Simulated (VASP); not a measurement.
The system is BAs.

```
B As
1.0
    -0.03803    2.40167    2.40167
     2.40167   -0.03803    2.40167
     2.40167    2.40167   -0.03803
B As
1 1
Direct
  0.99942 0.99942 0.99942
  0.25058 0.25058 0.25058
```

This cell differs from its parent crystal: epitaxial 111 strain +2.0%.

Base run:

- Program: VASP 6.6.1
- Functional: PBE
- Potentials or basis: VASP PAW PBE potentials, release 64 (B, As)
- Cutoff: 520 eV
- k mesh: 6 × 6 × 6
- Occupations: gaussian, width 0.01 eV
- Spin: no spin polarisation

Its results: band gap on the k mesh 1.21 eV, indirect (least direct gap 3.01 eV); pressure -1.9 GPa; largest force 0.024 eV/Å.

Problem. The run is repeated on the same cell with these changes: k mesh from 6 × 6 × 6 to 10 × 10 × 10; occupations from gaussian, width 0.01 eV to fermi-dirac, width 0.02 eV. What comes out?

Solution. Band gap on the k mesh 1.11 eV, indirect (least direct gap 3.02 eV); pressure -1.9 GPa; largest force 0.027 eV/Å.

A k mesh can miss the band edges.

Timing: of two timed runs behind this (PBE single point; inputs of 2 atoms), the shorter took 17 s of wall time and the longer 57 s, on one MPI rank of Intel Xeon 8259CL. Launch command: `mpirun -np 1 vasp_std > vasp.out`. The hosts were shared with other jobs, which can slow a run.
